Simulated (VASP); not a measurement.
## TaSi2: single point with r2SCAN

TaSi2:

```
Si Ta
1.0
    -1.63316    1.63316    4.07584
     1.63316   -1.63316    4.07584
     1.63316    1.63316   -4.07584
Si Ta
2 1
Direct
  0.33161 0.33161 0.00000
  0.66839 0.66839 0.00000
  0.00000 0.00000 0.00000
```

* Program: VASP 6.6.1
* Task: single point
* Functional: r2SCAN
* Potentials or basis: VASP PAW PBE potentials, release 64 (Si, Ta_pv)
* Cutoff: 520 eV
* k mesh: 18 × 18 × 18
* Occupations: gaussian, width 0.1 eV
* Spin: no spin polarisation
* Dipole correction: no
* Further INCAR settings: ALGO = Normal; EDIFF = 1e-07; NBANDS = 16

```yaml
Pressure: 0.4 GPa
Band_gap_on_the_k_mesh: zero (an odd number of electrons rules out a gap without spin polarisation)
```

Stress tensor (GPa, compression positive):
```
0.42 0.00 0.00
0.00 0.42 0.00
0.00 0.00 0.28
```

Levels at points of the mesh, in eV from the Fermi level:
```
           k point  band 5  band 6  band 7  band 8  band 9  band 10  band 11  band 12  band 13  band 14
(0.00, 0.00, 0.00)   -5.82   -3.38   -1.70   -1.62   -1.62     2.75     3.53     4.05     4.30     4.30
(0.50, 0.00, 0.00)   -9.15   -4.66   -4.05   -1.41   -1.20     1.36     3.62     4.69     4.93     5.90
(0.50, 0.50, 0.00)   -6.10   -5.21   -4.97   -4.02   -2.03    -0.71     3.24     5.02     5.33     5.35
(0.50, 0.50, 0.50)  -10.10   -2.27   -1.27    0.01    0.01     1.17     1.17     2.95     4.80     5.69
```

Wall time 44 min on 1 thread of Intel Xeon 8259CL, on a shared host, peak memory 0.47 GiB.

Caveat: the PAW data sets were made with another functional, which shifts forces and pressure a little; spin-orbit coupling is left out, which moves the levels of the heavy elements; an odd number of electrons without spin polarisation forces a metal; a magnetic or distorted state may lie lower.
